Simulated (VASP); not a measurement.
Crystal: CaO.

```
Ca O
1.0
     0.00000    2.41506    2.41506
     2.41506    0.00000    2.41506
     2.41506    2.41506    0.00000
Ca O
1 1
Direct
  0.00000 0.00000 0.00000
  0.50000 0.50000 0.50000
```

* Program: VASP 6.6.1
* Task: relaxation of cell and atoms
* Functional: PBE
* Dispersion: D3(BJ)
* Potentials or basis: VASP PAW PBE potentials, release 64 (Ca_sv, O)
* Cutoff: 600 eV
* k mesh: 8 × 8 × 8
* Occupations: gaussian, width 0.02 eV
* Spin: no spin polarisation

At the start: pressure -2.6 GPa; volume 14.09 Å³/atom.

Task: Where does the relaxation end?

Result: Over 3 steps the energy falls by 2.9 meV/atom and the volume is 13.74 Å³/atom (-2.4 %); space group Fm-3m (No. 225, to 0.1 Å) before and after.

The path:
```tsv
step	energy change (eV)	largest force (eV/Å)	pressure (GPa)	volume (Å³)
1	0.0000	0.0000	-2.63	28.17
2	-0.0050	0.0000	1.02	27.24
3	-0.0058	0.0000	0.00	27.48
```

Final structure:
```
Ca O
1.0
     0.00000    2.39520    2.39520
     2.39520    0.00000    2.39520
     2.39520    2.39520    0.00000
Ca O
1 1
Direct
  0.00000 0.00000 0.00000
  0.50000 0.50000 0.50000
```

Cost: the PBE+D3(BJ) cell relaxation behind this (2 atoms in its input) needed 52 s of wall time on one MPI rank of AMD EPYC (Zen 3). Command: `mpirun -np 1 vasp_std > vasp.out`. The host was shared with other jobs.
